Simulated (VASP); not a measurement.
# TaN (Fm-3m) in VASP: single point with r2SCAN

Aim: the single point of TaN with r2SCAN.

Program: VASP 6.6.1. These are calculated values, not measurements. Logs are shortened: lines on timing, memory, paths and dates and some standing lists are left out, and cuts for length are marked.

## 1. The cell of the first run

It takes space group Fm-3m (No. 225, cubic). Conventional cell: a = 4.358 Å, b = 4.358 Å, c = 4.358 Å, α = 90.00°, β = 90.00°, γ = 90.00°. Ta (site symmetry m-3m) has 6 N at 2.18 Å within 2.9 Å. Within 2.9 Å of N (site symmetry m-3m) lie 6 Ta at 2.18 Å.

## 2. Single point, r2SCAN

The input, POSCAR:

```
TaN
1.0
    0.0000000000      2.1790000000      2.1790000000
    2.1790000000      0.0000000000      2.1790000000
    2.1790000000      2.1790000000      0.0000000000
Ta N
1 1
Direct
    0.5000000000      0.5000000000      0.5000000000
    0.0000000000      0.0000000000      0.0000000000
```

The input, INCAR.step1:

```
SYSTEM = TaN
PREC = Accurate
ENCUT = 770
ISMEAR = -1
SIGMA = 0.1
LREAL = .False.
LASPH = .True.
NELM = 120
NBANDS = 16
GGA = PE
ALGO = Normal
EDIFF = 1E-5
LWAVE = .True.
LCHARG = .False.
GGA_COMPAT = .False.
```

The input, INCAR.step2:

```
SYSTEM = TaN
PREC = Accurate
ENCUT = 770
EDIFF = 1E-6
ISMEAR = -1
SIGMA = 0.1
LREAL = .False.
LASPH = .True.
NELM = 120
ALGO = Normal
ISIF = 2
LWAVE = .False.
LCHARG = .True.
METAGGA = R2SCAN
LMIXTAU = .True.
LELF = .True.
LVHAR = .True.
NBANDS = 16
ISTART = 1
GGA_COMPAT = .False.
```

The input, KPOINTS:

```
Automatic mesh
0
Gamma
  13 13 13
  0 0 0
```

Potentials or basis: VASP PAW PBE potentials, release 64 (Ta_sv_GW, N).

Started as:

```
$ cat potpaw_PBE.64/Ta_sv_GW/POTCAR potpaw_PBE.64/N/POTCAR > POTCAR
$ cp INCAR.step1 INCAR
$ mpirun -np 1 vasp_std > vasp.out
$ cp INCAR.step2 INCAR
$ mpirun -np 1 vasp_std > vasp.out
```

OUTCAR:

```text
SYSTEM = TaN
   PREC = Accurate
   ENCUT = 770
   EDIFF = 1E-6
   ISMEAR = -1
   LREAL = .False.
   LASPH = .True.
   NELM = 120
   ISIF = 2
   METAGGA = R2SCAN
   ISTART = 1

 ion  position               nearest neighbor table
   1  0.500  0.500  0.500-   2 2.18   2 2.18   2 2.18   2 2.18   2 2.18   2 2.18
   2  0.000  0.000  0.000-   1 2.18   1 2.18   1 2.18   1 2.18   1 2.18   1 2.18

  LATTYP: Found a face centered cubic cell.
 ALAT       =     4.3580000000

  Lattice vectors:

 A1 = (   0.0000000000,   2.1790000000,   2.1790000000)
 A2 = (   2.1790000000,   0.0000000000,   2.1790000000)
 A3 = (   2.1790000000,   2.1790000000,   0.0000000000)

Analysis of symmetry for initial positions (statically):
=====================================================================
 Subroutine PRICEL returns:
 Original cell was already a primitive cell.

 Routine SETGRP: Setting up the symmetry group for a
 face centered cubic supercell.

 Subroutine GETGRP returns: Found 48 space group operations
 (whereof 48 operations were pure point group operations)
 out of a pool of 48 trial point group operations.

The static configuration has the point symmetry O_h .

Analysis of symmetry for dynamics (positions and initial velocities):
=====================================================================
 Subroutine PRICEL returns:
 Original cell was already a primitive cell.

 Routine SETGRP: Setting up the symmetry group for a
 face centered cubic supercell.

 Subroutine GETGRP returns: Found 48 space group operations
 (whereof 48 operations were pure point group operations)
 out of a pool of 48 trial point group operations.

The dynamic configuration has the point symmetry O_h .

 Subroutine INISYM returns: Found 48 space group operations
 (whereof 48 operations are pure point group operations),
 and found     1 'primitive' translations

----------------------------------------------------------------------------------------

                                     Primitive cell

  volume of cell :      20.6920

  direct lattice vectors                    reciprocal lattice vectors
     0.000000000  2.179000000  2.179000000    -0.229463056  0.229463056  0.229463056
     2.179000000  0.000000000  2.179000000     0.229463056 -0.229463056  0.229463056
     2.179000000  2.179000000  0.000000000     0.229463056  0.229463056 -0.229463056

  length of vectors
     3.081571352  3.081571352  3.081571352     0.397441672  0.397441672  0.397441672

  position of ions in fractional coordinates (direct lattice)
     0.500000000  0.500000000  0.500000000
     0.000000000  0.000000000  0.000000000

  ion indices of the primitive-cell ions
   primitive index   ion index
                 1           1
                 2           2

----------------------------------------------------------------------------------------

 KPOINTS: Automatic mesh

Automatic generation of k-mesh.
 Grid dimensions read from file:
 generate k-points for:   13   13   13

 Generating k-lattice:

  Cartesian coordinates                     Fractional coordinates (reciprocal lattice)
    -0.017651004  0.017651004  0.017651004     0.076923077  0.000000000  0.000000000
     0.017651004 -0.017651004  0.017651004     0.000000000  0.076923077  0.000000000
     0.017651004  0.017651004 -0.017651004     0.000000000  0.000000000  0.076923077

  Length of vectors
     0.030572436  0.030572436  0.030572436

  Shift w.r.t. Gamma in fractional coordinates (k-lattice)
     0.000000000  0.000000000  0.000000000

 Subroutine IBZKPT returns following result:
 ===========================================

 Found     84 irreducible k-points:

 Following reciprocal coordinates:
            Coordinates               Weight
  0.000000  0.000000  0.000000      1.000000
  0.076923  0.000000  0.000000      8.000000
  0.153846  0.000000  0.000000      8.000000
  0.230769  0.000000  0.000000      8.000000
  0.307692  0.000000  0.000000      8.000000
  0.384615  0.000000  0.000000      8.000000
[... 16 lines left out ...]
  0.384615  0.153846  0.000000     24.000000
  0.461538  0.153846  0.000000     24.000000
 [... further k-points ...]
   k-points           NKPTS =     84   k-points in BZ     NKDIM =     84   number of bands    NBANDS=     16
   number of dos      NEDOS =    301   number of ions     NIONS =      2
   total plane-waves  NPLWV =  21952
   dimension x,y,z NGX =    28 NGY =   28 NGZ =   28
   dimension x,y,z NGXF=    56 NGYF=   56 NGZF=   56
   ions per type =               1   1
   NGX,Y,Z   is equivalent  to a cutoff of  15.11, 15.11, 15.11 a.u.
   NGXF,Y,Z  is equivalent  to a cutoff of  30.21, 30.21, 30.21 a.u.
 SYSTEM =  TaN
   PREC   = accura    normal or accurate (medium, high low for compatibility)
   ISTART =      1    job   : 0-new  1-cont  2-samecut
   ICHARG =      0    charge: 1-file 2-atom 10-const
   ISPIN  =      1    spin polarized calculation?
   LNONCOLLINEAR =      F non collinear calculations
   LSORBIT =      F    spin-orbit coupling
   LASPH  =      T    aspherical Exc in radial PAW
   ENCUT  =  770.0 eV  56.59 Ry    7.52 a.u.   6.97  6.97  6.97*2*pi/ulx,y,z
   NELM   =    120;   NELMIN=  2; NELMDL=  0     # of ELM steps
   EDIFF  = 0.1E-05   stopping-criterion for ELM
   LREAL  =      F    real-space projection
   EDIFFG = 0.1E-04   stopping-criterion for IOM
   NSW    =      0    number of steps for IOM
   IBRION =     -1    ionic relax: 0-MD 1-quasi-New 2-CG
   NFREE  =      0    steps in history (QN), initial steepest desc. (CG)
   ISIF   =      2    stress and relaxation
   ISYM   =      2    0-nonsym 1-usesym 2-fastsym
   POTIM  = 0.5000    time-step for ionic-motion
   TEBEG  =    0.0;   TEEND  =   0.0 temperature during run
   PSTRESS=    0.0 pullay stress
   NELECT =      18.0000    total number of electrons
   NUPDOWN=      -1.0000    fix difference up-down
   EMIN   =  10.00;   EMAX   =-10.00  energy-range for DOS
   EFERMI =   0.00;   METHOD = LEGACY
   ISMEAR =    -1;   SIGMA  =   0.10  broadening in eV -4-tet -1-fermi 0-gaus
   EFERMI_NEDOS =   21; number of points for ismear=-14 and -15
   IALGO  =     38    algorithm
   IMIX   =      4    mixing-type and parameters
     AMIX     =   0.40;   BMIX     =  1.00
     AMIX_MAG =   1.60;   BMIX_MAG =  1.00
  volume/ion in A,a.u.               =      10.35        69.82
  Fermi-wavevector in a.u.,A,eV,Ry     =   1.562782  2.953230 33.229345  2.442288
  Thomas-Fermi vector in A             =   2.665650
   LORBIT       =      0    0 simple, 1 ext, 2 COOP (PROOUT), +10 PAW based schemes
   METAGGA = R2SCAN    functional components
   LHFCALC =     F    Hartree Fock is set to
   AEXX    =    0.0000 exact exchange contribution
   IVDW    =     0    specifies the selected vdW correction
   LEPSILON=     F    determine dielectric tensor
   LRPA    =     F    only Hartree local field effects (RPA)
 non-spin polarized calculation
  energy-cutoff  :      770.00
  volume of cell :       20.69
 maximum number of plane-waves:      1019
   NGX = 13   NGY = 13   NGZ = 13

 number of electron      17.9999999 magnetization

 Free energy of the ion-electron system (eV)
  ---------------------------------------------------
  ext. energy  EPLUGINS =         0.00000000
  ---------------------------------------------------
  free energy    TOTEN  =       -62.20447628 eV

  energy without entropy =      -62.18329296  energy(sigma->0) =      -62.19388462

 E-fermi :  14.3263     XC(G=0): -14.9429

 val. band max:       14.2194047768   @ k =   0.2308   0.1538   0.0769
 cond. band min:      14.3793173702   @ k =  -0.2308   0.2308   0.0000
 fundamental gap:      0.1599125934
 Fermi energy:        14.3262910218

 k-point     1 :       0.0000    0.0000    0.0000
  band No.  band energies     occupation
      1     -57.3155      2.00000
      2     -22.7847      2.00000
      3     -22.7847      2.00000
      4     -22.7847      2.00000
      5      -5.9285      2.00000
      6      10.0627      2.00000
[... 8 lines left out ...]
     15      23.9820      0.00000
     16      39.4742      0.00000

 k-point     2 :       0.0769    0.0000    0.0000
  band No.  band energies     occupation
      1     -57.3116      2.00000
      2     -22.8452      2.00000
      3     -22.7899      2.00000
      4     -22.7899      2.00000
      5      -5.7765      2.00000
      6       9.3308      2.00000
[... 8 lines left out ...]
     15      24.4429      0.00000
     16      37.5680      0.00000

 k-point     3 :       0.1538    0.0000    0.0000
  band No.  band energies     occupation
      1     -57.3010      2.00000
      2     -23.0095      2.00000
      3     -22.8042      2.00000
      4     -22.8042      2.00000
      5      -5.3468      2.00000
      6       7.9263      2.00000
[... 8 lines left out ...]
     15      25.6595      0.00000
     16      34.8260      0.00000

 k-point     4 :       0.2308    0.0000    0.0000
  band No.  band energies     occupation
      1     -57.2858      2.00000
      2     -23.2333      2.00000
      3     -22.8242      2.00000
      4     -22.8242      2.00000
      5      -4.7104      2.00000
      6       6.4362      2.00000
[... 8 lines left out ...]
     15      26.9963      0.00000
     16      32.8656      0.00000
[... 324 lines left out ...]
 k-point    22 :       0.3077    0.1538    0.0000
  band No.  band energies     occupation
      1     -57.2705      2.00000
      2     -23.3218      2.00000
      3     -22.9124      2.00000
      4     -22.9010      2.00000
      5      -4.3621      2.00000
      6       5.4482      2.00000
[... 8 lines left out ...]
     15      28.0097      0.00000
     16      30.5195      0.00000

 k-point    23 :       0.3846    0.1538    0.0000
  band No.  band energies     occupation
      1     -57.2565      2.00000
      2     -23.4983      2.00000
      3     -22.9374      2.00000
      4     -22.9281      2.00000
      5      -3.8376      2.00000
      6       4.8249      2.00000
[... 8 lines left out ...]
     15      26.8074      0.00000
     16      29.4570      0.00000

 k-point    24 :       0.4615    0.1538    0.0000
  band No.  band energies     occupation
      1     -57.2461      2.00000
      2     -23.6247      2.00000
      3     -22.9777      2.00000
      4     -22.9292      2.00000
      5      -3.3960      2.00000
      6       4.2890      2.00000
[... 8 lines left out ...]
     15      25.9107      0.00000
     16      28.3341      0.00000

 [... further k-points ...]

------------------------ aborting loop because EDIFF is reached ----------------------------------------

  FORCE on cell =-STRESS in cart. coord.  units (eV):
  Direction    XX          YY          ZZ          XY          YZ          ZX
  --------------------------------------------------------------------------------------
  -------------------------------------------------------------------------------------
  Total        1.2764071      1.2764071      1.2764071      0.0000000      0.0000000      0.0000000
  in kB       98.8321187     98.8321187     98.8321187      0.0000000      0.0000000      0.0000000
  external PRESSURE =      98.8321187 kB  Pullay stress =       0.0000000 kB

 VOLUME and BASIS-vectors are now :
 -----------------------------------------------------------------------------
  energy-cutoff  :      770.00
  volume of cell :       20.69
      direct lattice vectors                 reciprocal lattice vectors
     0.000000000  2.179000000  2.179000000    -0.229463056  0.229463056  0.229463056
     2.179000000  0.000000000  2.179000000     0.229463056 -0.229463056  0.229463056
     2.179000000  2.179000000  0.000000000     0.229463056  0.229463056 -0.229463056

 POSITION                                       TOTAL-FORCE (eV/Angst)
 -----------------------------------------------------------------------------------
      2.17900      2.17900      2.17900         0.000000      0.000000      0.000000
      0.00000      0.00000      0.00000        -0.000000     -0.000000     -0.000000
 -----------------------------------------------------------------------------------
    total drift:                                0.000000      0.000000      0.000000

  FREE ENERGIE OF THE ION-ELECTRON SYSTEM (eV)
  ---------------------------------------------------
  free  energy   TOTEN  =       -62.2044762850 eV

  energy  without entropy=      -62.1832929596  energy(sigma->0) =      -62.19388462
```

It took 2.8 min on 1 thread of Intel Xeon Platinum 8375C at 2.90GHz (Ice Lake), shared host; peak memory 0.22 GiB.

What came out:

```
Free energy            : -62.2045 eV
Pressure               : 9.9 GPa
Band gap on the k mesh : zero (bands 9 and 10 overlap by 4.14 eV)
```

Levels at points of the mesh, in eV from the Fermi level:
```tsv
k point	band 6	band 7	band 8	band 9	band 10	band 11	band 12	band 13
(0.00, 0.00, 0.00)	-4.26	-4.26	-4.26	-2.26	-2.26	-2.26	0.15	0.15
```

Caveat: the cell stands under pressure; the PAW data sets were made with another functional, which shifts forces and pressure a little; spin-orbit coupling is left out, which moves the levels of the heavy elements.

The gap in the log of VASP goes by the Fermi energy; the results here count the filled bands.